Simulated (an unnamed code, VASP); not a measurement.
**Si in VASP and in the unnamed code**

```
Si
1.0
     1.92579    3.33556    0.00000
     0.00000    0.00000    6.36570
     5.77737   -3.33556    0.00000
Si
8
Direct
  0.50000 0.06296 0.16667
  0.00000 0.06296 0.66667
  0.50000 0.56296 0.83333
  0.00000 0.56296 0.33333
  0.50000 0.43704 0.16667
  0.00000 0.43704 0.66667
  0.50000 0.93704 0.83333
  0.00000 0.93704 0.33333
```

Alike in both runs: task relaxation of cell and atoms; functional PBE; k mesh 10 × 6 × 6; occupations gaussian, width 0.1 eV; no spin polarisation.

```csv
,VASP,unnamed code
version,VASP 6.6.1,unnamed code
potentials or method,"VASP PAW PBE potentials, release 64 (Si)","scalar-relativistic, plane waves, PAW"
plane-wave cutoff (eV),600,420
valence electrons in the cell,32,32
```

```tsv
	VASP	unnamed code	unnamed code less VASP
gap on the k mesh at the Fermi level, each at its own relaxed structure (eV)	0.45	0.45	-0.002
relaxed volume (Å³/atom)	20.43	20.44	+0.017
relaxed length of the cell vector where the two differ most in proportion (Å)	3.850	3.852	+0.0013
```

How long it took:

|  | VASP | unnamed code |
| --- | --- | --- |
| wall time | not given | 39 s |
| run on | 1 core | 1 thread |
| processor | virtual AMD Turin | Intel Xeon 6975P-C (Granite Rapids) |
| launch command | `mpirun -np 1 vasp_std > vasp.out` | `dft run input.yaml --threads 1 --pin off --max-ram 2560MiB --backend cpu --events-out ev --progress --plain --runs-dir out` |

Each time is that of a single run on a host shared with other jobs, which can slow it. The unnamed code's time covers its whole relaxation, of 3 steps. The unnamed code was a development build. These times show the scale of the cost.
